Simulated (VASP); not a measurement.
# PbO (P4/nmm) in VASP: notebook

PbO is run at these levels: PBEsol; tasks: single point, relaxation of cell and atoms.

Everything below comes from runs of VASP 6.6.1. Logs are shortened: lines on timing, memory, paths and dates and some standing lists are left out, and cuts for length are marked.

### 1 The cell of the first run

Symmetry: P4/nmm, No. 129, tetragonal system. Conventional cell: a = 3.987 Å, b = 3.987 Å, c = 5.080 Å, α = 90.00°, β = 90.00°, γ = 90.00°. Within 3.1 Å of Pb (site symmetry 4mm) lie 4 O at 2.32 Å. O (site symmetry -4m2) has 4 Pb at 2.32 Å and 4 O at 2.82 Å within 3.1 Å.

### 2 Single point, PBEsol

File INCAR:

```
PREC     = Accurate       # precision mode
ENCUT    = 600            # plane-wave cutoff, eV
EDIFF    = 1E-6           # SCF threshold, eV
ISMEAR   = 0              # smearing method
SIGMA    = 0.02           # smearing width, eV
LREAL    = F              # projectors in reciprocal space
LASPH    = T              # aspherical terms in the spheres
NELM     = 120            # most SCF steps
ALGO     = Normal         # electronic algorithm
ISIF     = 2              # what is computed and relaxed
LWAVE    = F              # write WAVECAR
LCHARG   = F              # write CHGCAR
GGA      = PS             # functional
NBANDS   = 28             # bands
GGA_COMPAT= F
```

File KPOINTS:

```
Automatic mesh
0
Gamma
  8 8 6
```

File POSCAR:

```
PbO
1.0
    3.9874849854      0.0000000000      0.0000000000
    0.0000000000      3.9874849854      0.0000000000
    0.0000000000      0.0000000000      5.0799013236
Pb O
2 2
Direct
    0.0000000000      0.5000000000      0.2331620100
    0.5000000000      0.0000000000      0.7668379900
    0.0000000000      0.0000000000      0.0000000000
    0.5000000000      0.5000000000      0.0000000000
```

Potentials or basis: VASP PAW PBE potentials, release 64 (Pb_d, O).

Launch:

```console
cat potpaw_PBE.64/Pb_d/POTCAR potpaw_PBE.64/O/POTCAR > POTCAR
mpirun -np 1 vasp_std > vasp.out
```

OUTCAR:

```text
PREC = Accurate
   ENCUT = 600
   EDIFF = 1E-6
   ISMEAR = 0
   LREAL = F
   LASPH = T
   NELM = 120
   ISIF = 2
   GGA = PS

 ion  position               nearest neighbor table
   1  0.000  0.500  0.233-   3 2.32   4 2.32   3 2.32   4 2.32   2 3.68   2 3.68   2 3.68   2 3.68
                             2 3.91   2 3.91   2 3.91   2 3.91
   2  0.500  0.000  0.767-   3 2.32   4 2.32   4 2.32   3 2.32   1 3.68   1 3.68   1 3.68   1 3.68
                             1 3.91   1 3.91   1 3.91   1 3.91
   3  0.000  0.000  0.000-   1 2.32   2 2.32   1 2.32   2 2.32
   4  0.500  0.500  0.000-   1 2.32   2 2.32   2 2.32   1 2.32

  LATTYP: Found a simple tetragonal cell.
 ALAT       =     3.9874849854
 C/A-ratio  =     1.2739612418

  Lattice vectors:

 A1 = (   3.9874849854,   0.0000000000,   0.0000000000)
 A2 = (   0.0000000000,   3.9874849854,   0.0000000000)
 A3 = (   0.0000000000,   0.0000000000,   5.0799013236)

Analysis of symmetry for initial positions (statically):
=====================================================================
 Subroutine PRICEL returns:
 Original cell was already a primitive cell.

 Routine SETGRP: Setting up the symmetry group for a
 simple tetragonal supercell.

 Subroutine GETGRP returns: Found 16 space group operations
 (whereof  8 operations were pure point group operations)
 out of a pool of 16 trial point group operations.

The static configuration has the point symmetry D_2d.
 The point group associated with its full space group is D_4h.

Analysis of symmetry for dynamics (positions and initial velocities):
=====================================================================
 Subroutine PRICEL returns:
 Original cell was already a primitive cell.

 Routine SETGRP: Setting up the symmetry group for a
 simple tetragonal supercell.

 Subroutine GETGRP returns: Found 16 space group operations
 (whereof  8 operations were pure point group operations)
 out of a pool of 16 trial point group operations.

The dynamic configuration has the point symmetry D_2d.
 The point group associated with its full space group is D_4h.

 Subroutine INISYM returns: Found 16 space group operations
 (whereof  8 operations are pure point group operations),
 and found     1 'primitive' translations

----------------------------------------------------------------------------------------

                                     Primitive cell

  volume of cell :      80.7706

  direct lattice vectors                    reciprocal lattice vectors
     3.987484985  0.000000000  0.000000000     0.250784643  0.000000000  0.000000000
     0.000000000  3.987484985  0.000000000     0.000000000  0.250784643  0.000000000
     0.000000000  0.000000000  5.079901324     0.000000000  0.000000000  0.196854217

  length of vectors
     3.987484985  3.987484985  5.079901324     0.250784643  0.250784643  0.196854217

  position of ions in fractional coordinates (direct lattice)
     0.000000000  0.500000000  0.233162010
     0.500000000  0.000000000  0.766837990
     0.000000000  0.000000000  0.000000000
     0.500000000  0.500000000  0.000000000

  ion indices of the primitive-cell ions
   primitive index   ion index
                 1           1
                 2           2
                 3           3
                 4           4

----------------------------------------------------------------------------------------

 KPOINTS: Automatic mesh

Automatic generation of k-mesh.
 Grid dimensions read from file:
 generate k-points for:    8    8    6

 Generating k-lattice:

  Cartesian coordinates                     Fractional coordinates (reciprocal lattice)
     0.031348080  0.000000000  0.000000000     0.125000000  0.000000000  0.000000000
     0.000000000  0.031348080  0.000000000     0.000000000  0.125000000  0.000000000
     0.000000000  0.000000000  0.032809036     0.000000000  0.000000000  0.166666667

  Length of vectors
     0.031348080  0.031348080  0.032809036

  Shift w.r.t. Gamma in fractional coordinates (k-lattice)
     0.000000000  0.000000000  0.000000000

 Subroutine IBZKPT returns following result:
 ===========================================

 Found     60 irreducible k-points:

 Following reciprocal coordinates:
            Coordinates               Weight
  0.000000  0.000000  0.000000      1.000000
  0.125000  0.000000  0.000000      4.000000
  0.250000  0.000000  0.000000      4.000000
  0.375000  0.000000  0.000000      4.000000
  0.500000  0.000000  0.000000      2.000000
  0.125000  0.125000  0.000000      4.000000
[... 16 lines left out ...]
  0.375000  0.125000  0.166667     16.000000
  0.500000  0.125000  0.166667      8.000000
 [... further k-points ...]
   k-points           NKPTS =     60   k-points in BZ     NKDIM =     60   number of bands    NBANDS=     28
   number of dos      NEDOS =    301   number of ions     NIONS =      4
   total plane-waves  NPLWV =  43008
   dimension x,y,z NGX =    32 NGY =   32 NGZ =   42
   dimension x,y,z NGXF=    64 NGYF=   64 NGZF=   84
   ions per type =               2   2
   NGX,Y,Z   is equivalent  to a cutoff of  13.34, 13.34, 13.75 a.u.
   NGXF,Y,Z  is equivalent  to a cutoff of  26.68, 26.68, 27.49 a.u.
 SYSTEM =  unknown system
   PREC   = accura    normal or accurate (medium, high low for compatibility)
   ISTART =      0    job   : 0-new  1-cont  2-samecut
   ICHARG =      2    charge: 1-file 2-atom 10-const
   ISPIN  =      1    spin polarized calculation?
   LNONCOLLINEAR =      F non collinear calculations
   LSORBIT =      F    spin-orbit coupling
   LASPH  =      T    aspherical Exc in radial PAW
   ENCUT  =  600.0 eV  44.10 Ry    6.64 a.u.   7.96  7.96 10.15*2*pi/ulx,y,z
   NELM   =    120;   NELMIN=  2; NELMDL= -5     # of ELM steps
   EDIFF  = 0.1E-05   stopping-criterion for ELM
   LREAL  =      F    real-space projection
   EDIFFG = 0.1E-04   stopping-criterion for IOM
   NSW    =      0    number of steps for IOM
   IBRION =     -1    ionic relax: 0-MD 1-quasi-New 2-CG
   NFREE  =      0    steps in history (QN), initial steepest desc. (CG)
   ISIF   =      2    stress and relaxation
   ISYM   =      2    0-nonsym 1-usesym 2-fastsym
   POTIM  = 0.5000    time-step for ionic-motion
   TEBEG  =    0.0;   TEEND  =   0.0 temperature during run
   PSTRESS=    0.0 pullay stress
   NELECT =      40.0000    total number of electrons
   NUPDOWN=      -1.0000    fix difference up-down
   EMIN   =  10.00;   EMAX   =-10.00  energy-range for DOS
   EFERMI =   0.00;   METHOD = LEGACY
   ISMEAR =     0;   SIGMA  =   0.02  broadening in eV -4-tet -1-fermi 0-gaus
   EFERMI_NEDOS =   21; number of points for ismear=-14 and -15
   IALGO  =     38    algorithm
   IMIX   =      4    mixing-type and parameters
     AMIX     =   0.40;   BMIX     =  1.00
     AMIX_MAG =   1.60;   BMIX_MAG =  1.00
  volume/ion in A,a.u.               =      20.19       136.27
  Fermi-wavevector in a.u.,A,eV,Ry     =   1.295220  2.447612 22.825080  1.677596
  Thomas-Fermi vector in A             =   2.426754
   LORBIT       =      0    0 simple, 1 ext, 2 COOP (PROOUT), +10 PAW based schemes
   GGA     = PS    functional components
   LHFCALC =     F    Hartree Fock is set to
   AEXX    =    0.0000 exact exchange contribution
   IVDW    =     0    specifies the selected vdW correction
   LEPSILON=     F    determine dielectric tensor
   LRPA    =     F    only Hartree local field effects (RPA)
 non-spin polarized calculation
 Gauss-broadening in eV      SIGMA  =   0.02
  energy-cutoff  :      600.00
  volume of cell :       80.77
 maximum number of plane-waves:      2728
 NGX is ok and might be reduce to    32

 number of electron      39.9999995 magnetization

 Free energy of the ion-electron system (eV)
  ---------------------------------------------------
  ext. energy  EPLUGINS =         0.00000000
  ---------------------------------------------------
  free energy    TOTEN  =       -22.87917658 eV

  energy without entropy =      -22.87917658  energy(sigma->0) =      -22.87917658

 E-fermi :   4.9179     XC(G=0):  -9.9796

 val. band max:        4.8077538301   @ k =   0.1250   0.0000   0.0000
 cond. band min:       6.0480787256   @ k =   0.5000   0.5000   0.0000
 fundamental gap:      1.2403248955
 Fermi energy:         4.9178866118

 k-point     1 :       0.0000    0.0000    0.0000
  band No.  band energies     occupation
      1     -13.4997      2.00000
      2     -12.9532      2.00000
      3     -11.1216      2.00000
      4     -11.1216      2.00000
      5     -11.0566      2.00000
      6     -11.0436      2.00000
[... 20 lines left out ...]
     27      12.2863      0.00000
     28      12.8315      0.00000

 k-point     2 :       0.1250    0.0000    0.0000
  band No.  band energies     occupation
      1     -13.4654      2.00000
      2     -12.9641      2.00000
      3     -11.1145      2.00000
      4     -11.1120      2.00000
      5     -11.0454      2.00000
      6     -11.0343      2.00000
[... 20 lines left out ...]
     27      12.5173      0.00000
     28      13.8494      0.00000

 k-point     3 :       0.2500    0.0000    0.0000
  band No.  band energies     occupation
      1     -13.3762      2.00000
      2     -12.9996      2.00000
      3     -11.0949      2.00000
      4     -11.0856      2.00000
      5     -11.0127      2.00000
      6     -11.0095      2.00000
[... 20 lines left out ...]
     27      12.7908      0.00000
     28      15.6306      0.00000

 k-point     4 :       0.3750    0.0000    0.0000
  band No.  band energies     occupation
      1     -13.2628      2.00000
      2     -13.0633      2.00000
      3     -11.0671      2.00000
      4     -11.0515      2.00000
      5     -11.0075      2.00000
      6     -11.0015      2.00000
[... 578 lines left out ...]
     27      13.7002      0.00000
     28      15.0924      0.00000

 k-point    23 :       0.3750    0.1250    0.1667
  band No.  band energies     occupation
      1     -13.2483      2.00000
      2     -13.0656      2.00000
      3     -11.0696      2.00000
      4     -11.0395      2.00000
      5     -11.0137      2.00000
      6     -10.9881      2.00000
[... 20 lines left out ...]
     27      13.9171      0.00000
     28      14.4367      0.00000

 k-point    24 :       0.5000    0.1250    0.1667
  band No.  band energies     occupation
      1     -13.1490      2.00000
      2     -13.1490      2.00000
      3     -11.0464      2.00000
      4     -11.0464      2.00000
      5     -11.0048      2.00000
      6     -11.0048      2.00000
[... 20 lines left out ...]
     27      14.1236      0.00000
     28      14.1236      0.00000

 [... further k-points ...]

------------------------ aborting loop because EDIFF is reached ----------------------------------------

  FORCE on cell =-STRESS in cart. coord.  units (eV):
  Direction    XX          YY          ZZ          XY          YZ          ZX
  --------------------------------------------------------------------------------------
  -------------------------------------------------------------------------------------
  Total        0.0464076      0.0464076      0.0460557      0.0000000      0.0000000      0.0000000
  in kB        0.9205469      0.9205469      0.9135671      0.0000000      0.0000000      0.0000000
  external PRESSURE =       0.9182203 kB  Pullay stress =       0.0000000 kB

 VOLUME and BASIS-vectors are now :
 -----------------------------------------------------------------------------
  energy-cutoff  :      600.00
  volume of cell :       80.77
      direct lattice vectors                 reciprocal lattice vectors
     3.987484985  0.000000000  0.000000000     0.250784643  0.000000000  0.000000000
     0.000000000  3.987484985  0.000000000     0.000000000  0.250784643  0.000000000
     0.000000000  0.000000000  5.079901324     0.000000000  0.000000000  0.196854217

 POSITION                                       TOTAL-FORCE (eV/Angst)
 -----------------------------------------------------------------------------------
      0.00000      1.99374      1.18444         0.000000     -0.000000      0.042757
      1.99374      0.00000      3.89546        -0.000000     -0.000000     -0.042757
      0.00000      0.00000      0.00000        -0.000000     -0.000000      0.000000
      1.99374      1.99374      0.00000        -0.000000      0.000000      0.000000
 -----------------------------------------------------------------------------------
    total drift:                                0.000000     -0.000000     -0.000000

  FREE ENERGIE OF THE ION-ELECTRON SYSTEM (eV)
  ---------------------------------------------------
  free  energy   TOTEN  =       -22.8791765776 eV

  energy  without entropy=      -22.8791765776  energy(sigma->0) =      -22.87917658
```

Run time: 4.1 min. Hardware: 1 thread of Oxide Virtual Turin-like, shared host; peak memory 0.26 GiB.

What came out:

| Quantity | Value |
| --- | --- |
| Free energy | -22.8792 eV |
| Pressure | 0.1 GPa |
| Largest force | 0.043 eV/Å |
| Band gap on the k mesh | 1.24 eV (least direct gap 2.20 eV) |

Forces in eV/Å, atoms in the order of the input:
```
Pb   0.000  0.000  0.043
Pb   0.000  0.000 -0.043
O    0.000  0.000  0.000
O    0.000  0.000  0.000
```

Levels at points of the mesh, in eV from the valence-band top:
```
           k point  band 18  band 19  band 20  band 21  band 22  band 23
(0.00, 0.00, 0.00)    -1.66    -1.66    -0.01     2.23     5.25     5.68
(0.50, 0.00, 0.00)    -3.02    -1.63    -1.63     3.31     3.31     6.39
(0.50, 0.50, 0.00)    -1.64    -1.03    -1.03     1.24     1.24     5.19
(0.00, 0.00, 0.50)    -1.69    -1.69    -0.92     1.83     4.05     4.05
(0.50, 0.00, 0.50)    -2.99    -0.98    -0.98     3.00     3.00     6.33
(0.50, 0.50, 0.50)    -2.19    -1.03    -1.03     3.46     3.46     4.58
```

Caveat: the PAW data sets were made with another functional, which shifts forces and pressure a little; spin-orbit coupling is left out, which moves the levels of the heavy elements. As with any semilocal functional, this PBEsol gap is likely too small.

### 3 Relaxation of cell and atoms, PBEsol

This run uses another cell than the first one, of 19.94 Å³/atom.

File INCAR:

```
SYSTEM = PbO
ALGO = Normal
EDIFF = 1E-7
EDIFFG = -0.01
ENCUT = 600
GGA = PS
GGA_COMPAT = .False.
IBRION = 2
ISIF = 3
ISMEAR = 0
LASPH = .True.
LCHARG = .False.
LREAL = .False.
LWAVE = .False.
NELM = 120
NELMIN = 4
NSW = 80
PREC = Accurate
SIGMA = 0.02
```

File KPOINTS:

```
k-points
0
Gamma
  8 8 6
  0 0 0
```

File POSCAR:

```
PbO
1.0
    3.9900000000      0.0000000000      0.0000000000
    0.0000000000      3.9900000000      0.0000000000
    0.0000000000      0.0000000000      5.0100000000
Pb O
2 2
Direct
    0.0000000000      0.5000000000      0.2400000000
    0.5000000000      0.0000000000      0.7600000000
    0.0000000000      0.0000000000      0.0000000000
    0.5000000000      0.5000000000      0.0000000000
```

Potentials or basis: VASP PAW PBE potentials, release 64 (Pb_d, O).

Launch:

```console
cat potpaw_PBE.64/Pb_d/POTCAR potpaw_PBE.64/O/POTCAR > POTCAR
mpirun -np 1 vasp_std > vasp.out
```

Run time: 22 min. Hardware: 1 thread of Oxide Virtual Turin-like, shared host; peak memory 0.25 GiB.

Results (log left out):

* Free energy: -22.8784 eV
* Relaxed volume: 20.10 Å³/atom
* Relaxed cell: a = 3.988 Å, b = 3.988 Å, c = 5.055 Å, α = 90.00°, β = 90.00°, γ = 90.00°
* Space group after relaxing (to 0.1 Å): P4/nmm (No. 129)
* Energy gained by relaxing: 1.4 meV/atom
* Ionic steps: 16
* Pressure after relaxing: 0.0 GPa
* Largest force after relaxing: 0.006 eV/Å
* Band gap on the k mesh: 1.21 eV (least direct gap 2.21 eV)

Forces on the atoms (eV/Å):
```
Pb   0.000  0.000  0.006
Pb   0.000  0.000 -0.006
O    0.000  0.000  0.000
O    0.000  0.000  0.000
```

The path:
```
step  energy change (eV)  largest force (eV/Å)  pressure (GPa)  volume (Å³)
   1              0.0000                0.2908           -0.85        79.76
   2             -0.0010                0.1539            1.18        78.54
   3             -0.0041                0.0552            0.22        79.10
   4             -0.0046                0.0366            0.13        79.33
   5             -0.0049                0.0131            0.01        79.63
   6             -0.0049                0.0122            0.01        79.64
   7             -0.0050                0.0069            0.03        79.68
   8             -0.0052                0.0098            0.09        79.83
   9             -0.0053                0.0433            0.21        80.11
  10             -0.0053                0.0401            0.19        80.14
  11             -0.0054                0.0308            0.14        80.25
  12             -0.0055                0.0123            0.03        80.46
  13             -0.0055                0.0140            0.05        80.43
  14             -0.0055                0.0139            0.04        80.44
  15             -0.0055                0.0116            0.03        80.43
  16             -0.0055                0.0060            0.01        80.41
```

Final structure:
```xyz
4
Lattice="3.9885 0.0000 0.0000 0.0000 3.9885 0.0000 0.0000 0.0000 5.0549" Properties=species:S:1:pos:R:3 pbc="T T T"
Pb    0.0000    1.9942    1.1857
Pb    1.9942    0.0000    3.8691
O     0.0000    0.0000    5.0549
O     1.9942    1.9942    0.0000
```

Levels at points of the mesh, in eV from the valence-band top:
| k point | band 18 | band 19 | band 20 | band 21 | band 22 | band 23 |
| --- | --- | --- | --- | --- | --- | --- |
| (0.00, 0.00, 0.00) | -1.66 | -1.66 | -0.01 | 2.26 | 5.31 | 5.65 |
| (0.50, 0.00, 0.00) | -3.01 | -1.63 | -1.63 | 3.32 | 3.32 | 6.44 |
| (0.50, 0.50, 0.00) | -1.64 | -1.02 | -1.02 | 1.21 | 1.21 | 5.20 |
| (0.00, 0.00, 0.50) | -1.68 | -1.68 | -0.92 | 1.84 | 4.02 | 4.02 |
| (0.50, 0.00, 0.50) | -2.98 | -0.97 | -0.97 | 3.02 | 3.02 | 6.31 |
| (0.50, 0.50, 0.50) | -2.21 | -1.03 | -1.03 | 3.45 | 3.45 | 4.62 |

Caveat: the PAW data sets were made with another functional, which shifts forces and pressure a little; spin-orbit coupling is left out, which moves the levels of the heavy elements. A k mesh can miss the band edges.
